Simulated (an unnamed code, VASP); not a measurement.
# One calculation of InAs, two programs

The input INCAR:

```
SYSTEM = InAs
PREC = Accurate
ENCUT = 600
EDIFF = 1E-7
ISMEAR = 0
SIGMA = 0.1
LREAL = .False.
LASPH = .True.
NELM = 60
ALGO = Normal
ISIF = 3
LWAVE = .False.
LCHARG = .False.
GGA = CA
IBRION = 2
NSW = 100
EDIFFG = -0.002
```

Contents of KPOINTS:

```
regular mesh
0
Gamma
  12 12 12
  0 0 0
```

Contents of POSCAR:

```
InAs
1.0
    0.0000000000      3.0535616600      3.0535616600
    3.0535616600      0.0000000000      3.0535616600
    3.0535616600      3.0535616600      0.0000000000
In As
1 1
Direct
    0.2500000000      0.2500000000      0.2500000000
    0.0000000000      0.0000000000      0.0000000000
```

Input for the unnamed code:

```yaml
crystal:
  lattice:
    - [0.0, 3.05356166, 3.05356166]
    - [3.05356166, 0.0, 3.05356166]
    - [3.05356166, 3.05356166, 0.0]
  atoms:
    - { symbol: In, position: [0.25, 0.25, 0.25] }
    - { symbol: As, position: [0.0, 0.0, 0.0] }
basis:
  ecutwfc: 420
kpoints:
  mp_grid: { grid: [12, 12, 12] }
hamiltonian:
  xc: lda
  pseudopotentials: { kind: paw, paw: { folder: soft_1 } }
scf:
  occupations: { method: gaussian, width: 0.1 }
output:
  forces: true
  stress: true
  eigenvalues: true
relax:
  adjacent_minimum: "off"
  f_tol: 0.002
  max_steps: 80
  cell: { stress_tol: 0.02 }
```

Alike in both runs: task relaxation of cell and atoms; functional LDA; k mesh 12 × 12 × 12; occupations gaussian, width 0.1 eV; no spin polarisation.

|  | VASP | unnamed code |
| --- | --- | --- |
| version | VASP 6.6.1 | unnamed code |
| potentials or method | VASP PAW LDA potentials, release 64 (In_d, As) | scalar-relativistic, plane waves, PAW |
| plane-wave cutoff (eV) | 600 | 420 |
| valence electrons in the cell | 18 | 28 |

```csv
,VASP,unnamed code,unnamed code less VASP
"gap on the k mesh at the Fermi level, each at its own relaxed structure (eV)",none,none,-
relaxed volume (Å³/atom),27.44,27.35,-0.083
relaxed length of the cell vector where the two differ most in proportion (Å),4.265,4.261,-0.0043
```

The unnamed code warns that its potentials were made for another functional, while VASP's fit it. LDA's correlation is that of Perdew and Zunger in VASP and of Perdew and Wang (1992) in the unnamed code. A gap of «none» marks a metal or a gap that the smearing closes. VASP's potentials hold 18 valence electrons a cell and the unnamed code's 28, so a difference there can come from the potentials and not from the codes.

Run times:

|  | unnamed code | VASP |
| --- | --- | --- |
| wall time | 8 s | not given |
| run on | 4 threads | 1 core |
| processor | Arm Neoverse V2 | Intel Xeon Platinum 8124M (Skylake/Cascade Lake) |
| launch command | `dft run input.yaml --threads 4 --pin off --max-ram 10240MiB --backend cpu --events-out ev --progress --plain --runs-dir out` | `mpirun -np 1 vasp_std > vasp.out` |

Each run was timed once on a shared host, so it is rough. The unnamed code's time covers its whole relaxation, of 5 steps. The unnamed code was a development build. These times show the scale of the cost.
